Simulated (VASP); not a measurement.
A run of VASP 6.6.1 is set up as follows.

INCAR

```
  PREC = Accurate
  ENCUT = 500
  EDIFF = 1E-6
  ISMEAR = 0
  SIGMA = 0.05
  LREAL = False
  LASPH = True
  NELM = 120
  ALGO = Normal
  ISIF = 2
  LWAVE = False
  LCHARG = False
  GGA = PE
  NBANDS = 16
  GGA_COMPAT = False
```

Contents of KPOINTS:

```
Automatic mesh
0
Gamma
  6 6 6
```

The input POSCAR:

```
SbW
1.0
    0.0000000000      2.9507752745      2.9507752745
    2.9507752745      0.0000000000      2.9507752745
    2.9507752745      2.9507752745      0.0000000000
W Sb
1 1
Direct
    0.0000000000      0.0000000000      0.0000000000
    0.2500000000      0.2500000000      0.2500000000
```

Potentials or basis: VASP PAW PBE potentials, release 64 (W_sv, Sb).

Command:

```sh
$ cat potpaw_PBE.64/W_sv/POTCAR potpaw_PBE.64/Sb/POTCAR > POTCAR
$ mpirun -np 1 vasp_std > vasp.out
```

(1) Estimate the pressure.

(2) Estimate the band gap on the k mesh.

## Answers

(1) 14.0 GPa.

(2) zero (an odd number of electrons rules out a gap without spin polarisation).

Caveat: the cell stands under pressure; spin-orbit coupling is left out, which moves the levels of the heavy elements; an odd number of electrons without spin polarisation forces a metal; a magnetic or distorted state may lie lower.

The PBE single point behind this (2 atoms in its input) took 12 s on one MPI rank of Intel Xeon (Emerald Rapids). The host was shared, so the time is rough.
